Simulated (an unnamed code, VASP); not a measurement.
# Ni in VASP and in the unnamed code

The input INCAR:

```
PREC     = Accurate       # precision mode
ENCUT    = 520            # plane-wave cutoff, eV
EDIFF    = 1E-6           # SCF threshold, eV
ISMEAR   = -1             # smearing method
SIGMA    = 0.05           # smearing width, eV
LREAL    = F              # projectors in reciprocal space
LASPH    = T              # aspherical terms in the spheres
NELM     = 150            # most SCF steps
ALGO     = Normal         # electronic algorithm
ISIF     = 2              # what is computed and relaxed
LWAVE    = F              # write WAVECAR
LCHARG   = F              # write CHGCAR
ISPIN    = 2              # spin polarisation
MAGMOM   = 0.584 0.584    # initial moments
LORBIT   = 11             # projections on sites
LMAXMIX  = 4              # l up to which the mixer works
GGA      = CA             # functional
NBANDS   = 21             # bands
```

Contents of KPOINTS:

```
Automatic mesh
0
Gamma
  24 24 13
```

POSCAR

```
Ni
1.0
    2.4173881801      0.0000000000      0.0000000000
   -1.2086940901      2.0935195748      0.0000000000
    0.0000000000      0.0000000000      3.9727704062
Ni
2
Direct
    0.3333333333      0.6666666667      0.2500000000
    0.6666666667      0.3333333333      0.7500000000
```

Input for the unnamed code:

```yaml
crystal:
  lattice:
    - [2.4173881801, 0.0, 0.0]
    - [-1.2086940901, 2.0935195748, 0.0]
    - [0.0, 0.0, 3.9727704062]
  atoms:
    - { symbol: Ni, position: [0.3333333333, 0.6666666667, 0.25], spin: 0.584 }
    - { symbol: Ni, position: [0.6666666667, 0.3333333333, 0.75], spin: 0.584 }
hamiltonian:
  xc: lda
  pseudopotentials:
    kind: paw
    paw:
      Ni: "pseudopotentials/Ni.paw"
basis:
  ecutwfc: 420
  fft_grid_basis: typed
kpoints:
  mp_grid: { grid: [24, 24, 13], shift: [0, 0, 0] }
magnetization:
  spin_polarized: true
scf:
  occupations: { method: fermi_dirac, width: 0.05 }
```

Alike in both runs: task single point; functional LDA; k mesh 24 × 24 × 13; occupations fermi-dirac, width 0.05 eV; collinear spin.

```csv
,VASP,unnamed code
version,VASP 6.6.1,unnamed code
potentials or method,"VASP PAW LDA potentials, release 64 (Ni), cutoff 520 eV","plane waves (420 eV) with PAW, scalar-relativistic"
valence electrons in the cell,20,36
```

```csv
,VASP,unnamed code,unnamed code less VASP
net moment per atom (μB),0.58,0.60,+0.026
size of the moment on the site where the two differ most (μB),0.58,0.63,+0.051
```

LDA's correlation is that of Perdew and Zunger in VASP and of Perdew and Wang (1992) in the unnamed code. Site moments also hang on the region over which each program counts them. VASP's potentials hold 20 valence electrons a cell and the unnamed code's 36, so a difference there can come from the potentials and not from the codes.

How long it took:

|  | VASP | unnamed code |
| --- | --- | --- |
| wall time | not given | 10 s |
| run on | 1 core | 2 threads |
| processor | Intel Xeon 6975P-C (Granite Rapids) | Intel Xeon 6975P-C (Granite Rapids) |
| launch command | `mpirun -np 1 vasp_std > vasp.out` | `dft run input.yaml --threads 2 --pin off --max-ram 5120MiB --backend cpu --events-out ev --progress --plain --runs-dir out` |

Each run was timed once on a host shared with other jobs, which can slow it. A time includes anything else that the run computed. The unnamed code was a development build. These times show the scale of the cost.
